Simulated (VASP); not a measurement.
A run of VASP 6.6.1 is set up as follows.

Contents of INCAR:

```
SYSTEM = PtS2
  PREC = Accurate
  ENCUT = 400
  EDIFF = 1E-6
  ISMEAR = 0
  SIGMA = 0.1
  LREAL = .FALSE.
  LASPH = .TRUE.
  NELM = 120
  ALGO = Normal
  ISIF = 2
  LWAVE = .FALSE.
  LCHARG = .FALSE.
  LDIPOL = .TRUE.
  IDIPOL = 3
  DIPOL = 0.5 0.5 0.500
  GGA = PE
  IVDW = 12
  NBANDS = 18
  GGA_COMPAT = .FALSE.
  NELMDL = -8
```

File KPOINTS:

```
regular mesh
0
G
  9 9 1
  0 0 0
```

Contents of POSCAR:

```
PtS2
1.0
    3.4370850333      0.0000000000      0.0000000000
   -1.7185425166      2.9766029538      0.0000000000
    0.0000000000      0.0000000000     32.0000000000
Pt S
1 2
Direct
    0.0000000000      0.0000000000      0.5000000000
    0.3333333333      0.6666666667      0.5440916359
    0.3333333333      0.6666666667      0.4559083641
```

Potentials or basis: VASP PAW PBE potentials, release 64 (Pt, S).

Launch:

```console
$ cat potpaw_PBE.64/Pt/POTCAR potpaw_PBE.64/S/POTCAR > POTCAR
$ mpirun -np 1 vasp_std > vasp.out
```

(1) Estimate the dispersion energy per atom.

(2) Predict the band gap on the k mesh.

## Answers

(1) -0.283 eV.

(2) zero (bands 11 and 12 overlap by 0.42 eV).

Caveat: spin-orbit coupling is left out, which moves the levels of the heavy elements.

The PBE+D3(BJ) single point behind this (3 atoms in its input) needed 1.7 min on one MPI rank of Intel Xeon 8259CL. The host was shared, so the time is rough.
